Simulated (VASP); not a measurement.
Crystal: NaSr2.

```
Na Sr
1.0
     4.87314    0.00000    0.00000
    -2.43657    4.22026    0.00000
     0.00000    0.00000    3.49067
Na Sr
1 2
Cartesian
  0.0000 0.0000 0.0000
  0.0000 2.8135 1.7453
  2.4366 1.4068 1.7453
```

The cell was generated, and may not be a known phase.

* Program: VASP 6.6.1
* Task: relaxation of cell and atoms
* Functional: PBE
* Potentials or basis: VASP PAW PBE potentials, release 64 (Na_pv, Sr_sv)
* Cutoff: 500 eV
* k mesh: 5 × 5 × 6
* Occupations: gaussian, width 0.2 eV
* Spin: no spin polarisation

At the start: pressure 21.7 GPa; volume 23.93 Å³/atom.

Problem. How do energy, volume and symmetry change on relaxing?

Solution. Over 7 steps the energy falls by 1276.9 meV/atom and the volume is 51.62 Å³/atom (+115.7 %); space group P6/mmm (No. 191, to 0.1 Å) before and after.

The path:
```
step  energy change (eV)  largest force (eV/Å)  pressure (GPa)  volume (Å³)
   1              0.0000                0.0000           21.73        71.79
   2             -3.1124                0.0000            5.21       110.81
   3             -3.7504                0.0000            0.79       143.06
   4             -3.7945                0.0000           -0.07       154.84
   5             -3.7952                0.0000           -0.23       157.39
   6             -3.8242                0.0000           -0.22       155.88
   7             -3.8308                0.0000           -0.20       154.85
```

Final structure:
```cif
data_structure
_symmetry_space_group_name_H-M 'P 1'
_symmetry_Int_Tables_number 1
_cell_length_a 6.7277
_cell_length_b 6.7277
_cell_length_c 3.9503
_cell_angle_alpha 90.000
_cell_angle_beta 90.000
_cell_angle_gamma 120.000
_cell_volume 154.85
loop_
_atom_site_label
_atom_site_type_symbol
_atom_site_fract_x
_atom_site_fract_y
_atom_site_fract_z
_atom_site_occupancy
Na1 Na 0.00000 0.00000 0.00000 1
Sr1 Sr 0.33333 0.66667 0.50000 1
Sr2 Sr 0.66667 0.33333 0.50000 1
```

Caveat: the volume moved by over 15 % at a fixed basis, so the end points are rough.

Cost: the PBE cell relaxation behind this (3 atoms in its input) took 3.4 min of wall time on one MPI rank of Intel Xeon 8481C. The command was `mpirun -np 1 vasp_std > vasp.out`. The host was shared with other jobs, which can slow a run.
